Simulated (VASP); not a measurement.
Input of a VASP 6.6.1 run:

The input INCAR:

```
  ALGO = Normal
  EDIFF = 1E-6
  EDIFFG = -0.005
  ENCUT = 600
  GGA = PE
  IBRION = 2
  ISIF = 4
  ISMEAR = -1
  LASPH = T
  LCHARG = F
  LREAL = F
  LWAVE = F
  NELM = 60
  NSW = 50
  PREC = Accurate
  SIGMA = 0.1
```

File KPOINTS:

```
k-points
0
Gamma
  11 11 7
```

The input POSCAR:

```
AlNi
1.0
    3.1161442286      0.0000000000      0.0000000000
   -1.5580721143      2.6986600638      0.0000000000
    0.0000000000      0.0000000000      4.3302825028
Ni Al
2 2
Direct
    0.0000000000      0.0000000000      0.0000000000
    0.0000000000      0.0000000000      0.5000000000
    0.3333333333      0.6666666667      0.2500000000
    0.6666666667      0.3333333333      0.7500000000
```

Potentials or basis: VASP PAW PBE potentials, release 64 (Ni, Al).

The run is started by

```bash
$ cat potpaw_PBE.64/Ni/POTCAR potpaw_PBE.64/Al/POTCAR > POTCAR
$ mpirun -np 1 vasp_std > vasp.out
```

Task: What does it give for the band gap on the k mesh?

Result: Zero (bands 13 and 14 overlap by 3.13 eV).

Final structure:
```
Ni Al
1.0
     2.44641    0.00000    0.00000
    -1.22320    2.11865    0.00000
     0.00000    0.00000    7.02575
Ni Al
2 2
Direct
  0.00000 0.00000 0.00000
  0.00000 0.00000 0.50000
  0.33333 0.66667 0.25000
  0.66667 0.33333 0.75000
```

Caveat: a cell axis changed by over 15 % at a fixed basis, so the end point is rough. Spin polarisation is off, so any magnetic state and its effect on volume and gap are missing.

Cost: the PBE cell relaxation behind this (4 atoms in its input) took 4.7 min (wall time) on one MPI rank of AMD EPYC 9R45 (Zen 5). The host was shared, so the time is rough.
